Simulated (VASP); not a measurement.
# ZrC (Fm-3m) in VASP: settings compared

The runs below take ZrC through single point, with r2SCAN, HSE06, PBE.

Program: VASP 6.6.1. These are calculated values, not measurements. Logs are shortened: lines on timing, memory, paths and dates and some standing lists are left out, and cuts for length are marked.

## 1. The cell of the first run

Symmetry: Fm-3m, No. 225, cubic system. The conventional cell has a = 4.761 Å, b = 4.761 Å, c = 4.761 Å, α = 90.00°, β = 90.00°, γ = 90.00°. Zr (site symmetry m-3m) has 6 C at 2.38 Å within 3.1 Å. C (site symmetry m-3m) has 6 Zr at 2.38 Å within 3.1 Å.

## 2. Single point, r2SCAN (13.49 Å³/atom)

Contents of POSCAR:

```
ZrC
1.0
    0.0000000000      2.3806627081      2.3806627081
    2.3806627081      0.0000000000      2.3806627081
    2.3806627081      2.3806627081      0.0000000000
Zr C
1 1
Direct
    0.5000000000      0.5000000000      0.5000000000
    0.0000000000      0.0000000000      0.0000000000
```

Contents of INCAR.step1:

```
PREC = Accurate ; ENCUT = 660
ISMEAR = -1 ; SIGMA = 0.05
LREAL = False ; LASPH = True
NELM = 120 ; NBANDS = 15
GGA = PE ; ALGO = Normal
EDIFF = 1E-5 ; LWAVE = True
LCHARG = False ; GGA_COMPAT = False
```

Contents of INCAR.step2:

```
PREC = Accurate ; ENCUT = 660
EDIFF = 1E-6 ; ISMEAR = -1
SIGMA = 0.05 ; LREAL = False
LASPH = True ; NELM = 120
ALGO = Normal ; ISIF = 2
LWAVE = False ; LCHARG = False
METAGGA = R2SCAN ; LMIXTAU = True
NBANDS = 15 ; ISTART = 1
GGA_COMPAT = False
```

Contents of KPOINTS:

```
regular mesh
0
Gamma
  10 10 10
```

Potentials or basis: VASP PAW PBE potentials, release 64 (Zr_sv, C).

Run with:

```
cat potpaw_PBE.64/Zr_sv/POTCAR potpaw_PBE.64/C/POTCAR > POTCAR
cp INCAR.step1 INCAR
mpirun -np 1 vasp_std > vasp.out
cp INCAR.step2 INCAR
mpirun -np 1 vasp_std > vasp.out
```

OUTCAR:

```text
PREC = Accurate
   ENCUT = 660
   EDIFF = 1E-6
   ISMEAR = -1
   LREAL = False
   LASPH = True
   NELM = 120
   ISIF = 2
   METAGGA = R2SCAN
   ISTART = 1

 ion  position               nearest neighbor table
   1  0.500  0.500  0.500-   2 2.38   2 2.38   2 2.38   2 2.38   2 2.38   2 2.38
   2  0.000  0.000  0.000-   1 2.38   1 2.38   1 2.38   1 2.38   1 2.38   1 2.38

  LATTYP: Found a face centered cubic cell.
 ALAT       =     4.7613254162

  Lattice vectors:

 A1 = (   0.0000000000,   2.3806627081,   2.3806627081)
 A2 = (   2.3806627081,   0.0000000000,   2.3806627081)
 A3 = (   2.3806627081,   2.3806627081,   0.0000000000)

Analysis of symmetry for initial positions (statically):
=====================================================================
 Subroutine PRICEL returns:
 Original cell was already a primitive cell.

 Routine SETGRP: Setting up the symmetry group for a
 face centered cubic supercell.

 Subroutine GETGRP returns: Found 48 space group operations
 (whereof 48 operations were pure point group operations)
 out of a pool of 48 trial point group operations.

The static configuration has the point symmetry O_h .

Analysis of symmetry for dynamics (positions and initial velocities):
=====================================================================
 Subroutine PRICEL returns:
 Original cell was already a primitive cell.

 Routine SETGRP: Setting up the symmetry group for a
 face centered cubic supercell.

 Subroutine GETGRP returns: Found 48 space group operations
 (whereof 48 operations were pure point group operations)
 out of a pool of 48 trial point group operations.

The dynamic configuration has the point symmetry O_h .

 Subroutine INISYM returns: Found 48 space group operations
 (whereof 48 operations are pure point group operations),
 and found     1 'primitive' translations

----------------------------------------------------------------------------------------

                                     Primitive cell

  volume of cell :      26.9851

  direct lattice vectors                    reciprocal lattice vectors
     0.000000000  2.380662708  2.380662708    -0.210025552  0.210025552  0.210025552
     2.380662708  0.000000000  2.380662708     0.210025552 -0.210025552  0.210025552
     2.380662708  2.380662708  0.000000000     0.210025552  0.210025552 -0.210025552

  length of vectors
     3.366765489  3.366765489  3.366765489     0.363774927  0.363774927  0.363774927

  position of ions in fractional coordinates (direct lattice)
     0.500000000  0.500000000  0.500000000
     0.000000000  0.000000000  0.000000000

  ion indices of the primitive-cell ions
   primitive index   ion index
                 1           1
                 2           2

----------------------------------------------------------------------------------------

 KPOINTS: regular mesh

Automatic generation of k-mesh.
 Grid dimensions read from file:
 generate k-points for:   10   10   10

 Generating k-lattice:

  Cartesian coordinates                     Fractional coordinates (reciprocal lattice)
    -0.021002555  0.021002555  0.021002555     0.100000000  0.000000000  0.000000000
     0.021002555 -0.021002555  0.021002555     0.000000000  0.100000000  0.000000000
     0.021002555  0.021002555 -0.021002555     0.000000000  0.000000000  0.100000000

  Length of vectors
     0.036377493  0.036377493  0.036377493

  Shift w.r.t. Gamma in fractional coordinates (k-lattice)
     0.000000000  0.000000000  0.000000000

 Subroutine IBZKPT returns following result:
 ===========================================

 Found     47 irreducible k-points:

 Following reciprocal coordinates:
            Coordinates               Weight
  0.000000  0.000000  0.000000      1.000000
  0.100000  0.000000  0.000000      8.000000
  0.200000  0.000000  0.000000      8.000000
  0.300000  0.000000  0.000000      8.000000
  0.400000  0.000000  0.000000      8.000000
  0.500000  0.000000  0.000000      4.000000
[... 16 lines left out ...]
  0.300000  0.300000  0.000000      6.000000
  0.400000  0.300000  0.000000     24.000000
 [... further k-points ...]
   k-points           NKPTS =     47   k-points in BZ     NKDIM =     47   number of bands    NBANDS=     15
   number of dos      NEDOS =    301   number of ions     NIONS =      2
   total plane-waves  NPLWV =  21952
   dimension x,y,z NGX =    28 NGY =   28 NGZ =   28
   dimension x,y,z NGXF=    56 NGYF=   56 NGZF=   56
   ions per type =               1   1
   NGX,Y,Z   is equivalent  to a cutoff of  13.83, 13.83, 13.83 a.u.
   NGXF,Y,Z  is equivalent  to a cutoff of  27.65, 27.65, 27.65 a.u.
 SYSTEM =  unknown system
   PREC   = accura    normal or accurate (medium, high low for compatibility)
   ISTART =      1    job   : 0-new  1-cont  2-samecut
   ICHARG =      0    charge: 1-file 2-atom 10-const
   ISPIN  =      1    spin polarized calculation?
   LNONCOLLINEAR =      F non collinear calculations
   LSORBIT =      F    spin-orbit coupling
   LASPH  =      T    aspherical Exc in radial PAW
   ENCUT  =  660.0 eV  48.51 Ry    6.96 a.u.   7.05  7.05  7.05*2*pi/ulx,y,z
   NELM   =    120;   NELMIN=  2; NELMDL=  0     # of ELM steps
   EDIFF  = 0.1E-05   stopping-criterion for ELM
   LREAL  =      F    real-space projection
   EDIFFG = 0.1E-04   stopping-criterion for IOM
   NSW    =      0    number of steps for IOM
   IBRION =     -1    ionic relax: 0-MD 1-quasi-New 2-CG
   NFREE  =      0    steps in history (QN), initial steepest desc. (CG)
   ISIF   =      2    stress and relaxation
   ISYM   =      2    0-nonsym 1-usesym 2-fastsym
   POTIM  = 0.5000    time-step for ionic-motion
   TEBEG  =    0.0;   TEEND  =   0.0 temperature during run
   PSTRESS=    0.0 pullay stress
   NELECT =      16.0000    total number of electrons
   NUPDOWN=      -1.0000    fix difference up-down
   EMIN   =  10.00;   EMAX   =-10.00  energy-range for DOS
   EFERMI =   0.00;   METHOD = LEGACY
   ISMEAR =    -1;   SIGMA  =   0.05  broadening in eV -4-tet -1-fermi 0-gaus
   EFERMI_NEDOS =   21; number of points for ismear=-14 and -15
   IALGO  =     38    algorithm
   IMIX   =      4    mixing-type and parameters
     AMIX     =   0.40;   BMIX     =  1.00
     AMIX_MAG =   1.60;   BMIX_MAG =  1.00
  volume/ion in A,a.u.               =      13.49        91.05
  Fermi-wavevector in a.u.,A,eV,Ry     =   1.375330  2.598997 25.735868  1.891533
  Thomas-Fermi vector in A             =   2.500676
   LORBIT       =      0    0 simple, 1 ext, 2 COOP (PROOUT), +10 PAW based schemes
   METAGGA = R2SCAN    functional components
   LHFCALC =     F    Hartree Fock is set to
   AEXX    =    0.0000 exact exchange contribution
   IVDW    =     0    specifies the selected vdW correction
   LEPSILON=     F    determine dielectric tensor
   LRPA    =     F    only Hartree local field effects (RPA)
 non-spin polarized calculation
  energy-cutoff  :      660.00
  volume of cell :       26.99
 maximum number of plane-waves:      1056
   NGX = 15   NGY = 15   NGZ = 15

 number of electron      16.0000000 magnetization

 Free energy of the ion-electron system (eV)
  ---------------------------------------------------
  ext. energy  EPLUGINS =         0.00000000
  ---------------------------------------------------
  free energy    TOTEN  =       -34.70763083 eV

  energy without entropy =      -34.70558053  energy(sigma->0) =      -34.70660568

 E-fermi :   9.2368     XC(G=0): -12.7310

 val. band max:        9.1784327807   @ k =   0.5000   0.5000   0.0000
 cond. band min:       9.2780158837   @ k =   0.2000   0.2000   0.0000
 fundamental gap:      0.0995831029
 Fermi energy:         9.2368395711

 k-point     1 :       0.0000    0.0000    0.0000
  band No.  band energies     occupation
      1     -40.7741      2.00000
      2     -17.7990      2.00000
      3     -17.7990      2.00000
      4     -17.7990      2.00000
      5      -2.6846      2.00000
      6      10.1273      0.00000
      7      10.1273      0.00000
      8      10.1273      0.00000
      9      10.5047      0.00000
     10      10.5047      0.00000
     11      10.5047      0.00000
     12      12.0572      0.00000
     13      12.0572      0.00000
     14      16.7120      0.00000
     15      20.2746      0.00000

 k-point     2 :       0.1000    0.0000    0.0000
  band No.  band energies     occupation
      1     -40.7657      2.00000
      2     -17.8774      2.00000
      3     -17.8056      2.00000
      4     -17.8056      2.00000
      5      -2.4677      2.00000
      6       8.8766      1.99851
      7       9.1345      1.77118
      8       9.1345      1.77118
      9      10.8516      0.00000
     10      10.8516      0.00000
     11      11.2510      0.00000
     12      13.1695      0.00000
     13      13.1695      0.00000
     14      17.2121      0.00000
     15      20.8558      0.00000

 k-point     3 :       0.2000    0.0000    0.0000
  band No.  band energies     occupation
      1     -40.7435      2.00000
      2     -18.0771      2.00000
      3     -17.8229      2.00000
      4     -17.8229      2.00000
      5      -1.8697      2.00000
      6       7.2401      2.00000
      7       7.9268      2.00000
      8       7.9268      2.00000
      9      11.4960      0.00000
     10      11.4960      0.00000
     11      11.8416      0.00000
     12      15.0636      0.00000
     13      15.0636      0.00000
     14      18.2309      0.00000
     15      22.1488      0.00000
[... 343 lines left out ...]
 k-point    23 :       0.3000    0.3000    0.0000
  band No.  band energies     occupation
      1     -40.6967      2.00000
      2     -18.2498      2.00000
      3     -17.9650      2.00000
      4     -17.9650      2.00000
      5      -1.3569      2.00000
      6       5.7459      2.00000
      7       8.4547      2.00000
      8       8.8417      1.99926
      9       8.8417      1.99926
     10      13.0138      0.00000
     11      14.5053      0.00000
     12      14.5053      0.00000
     13      16.3506      0.00000
     14      21.3794      0.00000
     15      24.2471      0.00000

 k-point    24 :       0.4000    0.3000    0.0000
  band No.  band energies     occupation
      1     -40.6790      2.00000
      2     -18.3420      2.00000
      3     -18.0141      2.00000
      4     -17.9910      2.00000
      5      -1.2281      2.00000
      6       5.8994      2.00000
      7       7.6143      2.00000
      8       8.5187      2.00000
      9       9.4752      0.01685
     10      13.7539      0.00000
     11      14.7922      0.00000
     12      14.8986      0.00000
     13      16.9917      0.00000
     14      21.2336      0.00000
     15      22.6034      0.00000

 [... further k-points ...]

------------------------ aborting loop because EDIFF is reached ----------------------------------------

  FORCE on cell =-STRESS in cart. coord.  units (eV):
  Direction    XX          YY          ZZ          XY          YZ          ZX
  --------------------------------------------------------------------------------------
  -------------------------------------------------------------------------------------
  Total       -1.1283518     -1.1283518     -1.1283518      0.0000000      0.0000000      0.0000000
  in kB      -66.9933211    -66.9933211    -66.9933211      0.0000000      0.0000000      0.0000000
  external PRESSURE =     -66.9933211 kB  Pullay stress =       0.0000000 kB

 VOLUME and BASIS-vectors are now :
 -----------------------------------------------------------------------------
  energy-cutoff  :      660.00
  volume of cell :       26.99
      direct lattice vectors                 reciprocal lattice vectors
     0.000000000  2.380662708  2.380662708    -0.210025552  0.210025552  0.210025552
     2.380662708  0.000000000  2.380662708     0.210025552 -0.210025552  0.210025552
     2.380662708  2.380662708  0.000000000     0.210025552  0.210025552 -0.210025552

 POSITION                                       TOTAL-FORCE (eV/Angst)
 -----------------------------------------------------------------------------------
      2.38066      2.38066      2.38066         0.000000      0.000000      0.000000
      0.00000      0.00000      0.00000        -0.000000     -0.000000     -0.000000
 -----------------------------------------------------------------------------------
    total drift:                                0.000000      0.000000      0.000000

  FREE ENERGIE OF THE ION-ELECTRON SYSTEM (eV)
  ---------------------------------------------------
  free  energy   TOTEN  =       -34.7076308331 eV

  energy  without entropy=      -34.7055805342  energy(sigma->0) =      -34.70660568
```

Run time: 2.7 min. Hardware: 1 thread of Intel Xeon 8259CL, shared host; peak memory 0.18 GiB.

What came out:

```yaml
Free_energy: -34.7076 eV
Pressure: -6.7 GPa
Band_gap_on_the_k_mesh: zero (bands 8 and 9 overlap by 1.29 eV)
```

Caveat: the cell stands under tension; the PAW data sets were made with another functional, which shifts forces and pressure a little.

## 3. Single point, HSE06

This run uses another cell than the first one, of 13.23 Å³/atom.

Contents of POSCAR:

```
ZrC
1.0
    0.0000000000      2.3650000000      2.3650000000
    2.3650000000      0.0000000000      2.3650000000
    2.3650000000      2.3650000000      0.0000000000
Zr C
1 1
Direct
    0.5000000000      0.5000000000      0.5000000000
    0.0000000000      0.0000000000      0.0000000000
```

Contents of INCAR.step1:

```
ALGO = Normal ; EDIFF = 1E-5
ENCUT = 520 ; GGA = PE
GGA_COMPAT = F ; ISIF = 2
ISMEAR = -1 ; KPAR = 4
LASPH = T ; LCHARG = F
LREAL = F ; LWAVE = T
NBANDS = 15 ; NELM = 120
PREC = Accurate ; SIGMA = 0.05
```

Contents of INCAR.step2:

```
ALGO = Normal ; EDIFF = 1E-6
ENCUT = 520 ; GGA = PE
GGA_COMPAT = F ; HFSCREEN = 0.2079
ISIF = 2 ; ISMEAR = -1
ISTART = 1 ; KPAR = 4
LASPH = T ; LCHARG = F
LHFCALC = T ; LREAL = F
LWAVE = F ; NBANDS = 15
NELM = 120 ; PREC = Accurate
PRECFOCK = Normal ; SIGMA = 0.05
```

Contents of KPOINTS:

```
k-points
0
Gamma
  8 8 8
```

Potentials or basis: VASP PAW PBE potentials, release 64 (Zr_sv, C).

Run with:

```
cat potpaw_PBE.64/Zr_sv/POTCAR potpaw_PBE.64/C/POTCAR > POTCAR
cp INCAR.step1 INCAR
mpirun -np 4 vasp_std > vasp.out
cp INCAR.step2 INCAR
mpirun -np 4 vasp_std > vasp.out
```

Run time: 37 min. Hardware: 4 MPI ranks of AMD EPYC 7R13 (Zen 3), shared host; peak memory 0.25 GiB.

Results (log left out):

```
Free energy            : -22.3471 eV
Pressure               : -5.5 GPa
Band gap on the k mesh : zero (bands 8 and 9 overlap by 1.30 eV)
```

Levels at points of the mesh, in eV from the Fermi level:
```
           k point  band 6  band 7  band 8  band 9  band 10  band 11
(0.00, 0.00, 0.00)    1.08    1.08    1.08    1.75     1.75     1.75
(0.50, 0.00, 0.00)   -5.95   -3.27   -3.27    5.47     5.47     6.36
(0.50, 0.50, 0.00)   -2.60   -1.50   -0.01   -0.01     5.14     6.66
```

Caveat: the cell stands under tension; the PAW data sets were made with another functional, which shifts forces and pressure a little.

## 4. Single point, PBE

This run uses another cell than the first one, of 13.23 Å³/atom.

Contents of INCAR:

```
SYSTEM = ZrC
ALGO = Normal
EDIFF = 1E-6
ENCUT = 600
GGA = PE
GGA_COMPAT = .False.
ISIF = 2
ISMEAR = -1
LASPH = .True.
LCHARG = .False.
LREAL = .False.
LWAVE = .False.
NBANDS = 15
NELM = 120
PREC = Accurate
SIGMA = 0.04
```

Contents of KPOINTS:

```
k-points
0
Gamma
  5 5 5
  0 0 0
```

POSCAR is that of step 3.

Run with:

```
cat potpaw_PBE.64/Zr_sv/POTCAR potpaw_PBE.64/C/POTCAR > POTCAR
mpirun -np 1 vasp_std > vasp.out
```

It took 12 s on 1 thread of Intel Xeon 8259CL, shared host; peak memory 0.12 GiB.

Results (log left out):

```
Free energy            : -19.4210 eV
Pressure               : -2.7 GPa
Band gap on the k mesh : zero (bands 8 and 9 overlap by 1.06 eV)
```

Levels at points of the mesh, in eV from the Fermi level:
```
           k point  band 6  band 7  band 8  band 9  band 10  band 11
(0.00, 0.00, 0.00)    1.04    1.04    1.04    1.21     1.21     1.21
```

Caveat: the k points lie up to 0.46 Å⁻¹ apart, too coarse for converged energies and pressures of a metal.

## 5. Overview

| level | cell | k mesh | cutoff (eV) | smearing | grid for exact exchange (PRECFOCK) | share of exact exchange | screening parameter | gap on the mesh (eV) | pressure (GPa) |
| --- | --- | --- | --- | --- | --- | --- | --- | --- | --- |
| r2SCAN | a = 3.367 Å, angles 60.0°, 2 atoms | 10 × 10 × 10 | 660 | fermi-dirac 0.05 eV | - | - | - | none | -6.7 |
| HSE06 | a = 3.345 Å, angles 60.0°, 2 atoms | 8 × 8 × 8 | 520 | fermi-dirac 0.05 eV | Normal | 0.25 | 0.2079 1/Å | none | -5.5 |
| PBE | a = 3.345 Å, angles 60.0°, 2 atoms | 5 × 5 × 5 | 600 | fermi-dirac 0.04 eV | - | - | - | none | -2.7 |

Alike in all rows: task single point; potentials or basis VASP PAW PBE potentials, release 64 (Zr_sv, C); no spin polarisation.

Caveats: some runs use coarse meshes; the cell stands under tension (at least some runs); the PAW data sets were made with another functional, which shifts forces and pressure a little (at least some runs).

Absolute energies hang on the potentials; compare differences alone.

The gap in the log of VASP goes by the Fermi energy; the results here count the filled bands.